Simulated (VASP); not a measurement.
Runs of VASP 6.6.1 on SiC. The structure is that of space group F-43m (No. 216), or close to it. The cells are those of the table. 

| cell | gap on the mesh (eV) | pressure (GPa) |
| --- | --- | --- |
| a = 3.200 Å, angles 60.0°, 2 atoms | 1.45 | (b) |
| a = 2.953 Å, angles 60.0°, 2 atoms | 1.23 | (c) |
| a = 2.997 Å, angles 60.0°, 2 atoms | 1.27 | (a) |
| a = 3.162 Å, angles 60.0°, 2 atoms | 1.42 | -11.8 |

Alike in all rows: task single point; level PBE; potentials or basis VASP PAW PBE potentials, release 64 (Si, C); no spin polarisation; k mesh 8 × 8 × 8; cutoff (eV) 600; smearing gaussian 0.01 eV.

Problem. Estimate the missing entries.

Solution. (a) 25.0; (b) -17.3; (c) 39.7.

Caveats: the cell stands under tension (at least some runs); the cell stands under pressure (at least some runs).

A k mesh can miss the band edges.

Cost: 4 timed runs behind this (PBE single point; inputs of 2 atoms) took 3.8 to 10 s of wall time each, on one MPI rank of Intel Xeon 8481C. Launch command: `mpirun -np 1 vasp_std > vasp.out`. The hosts were shared, so the times are rough.
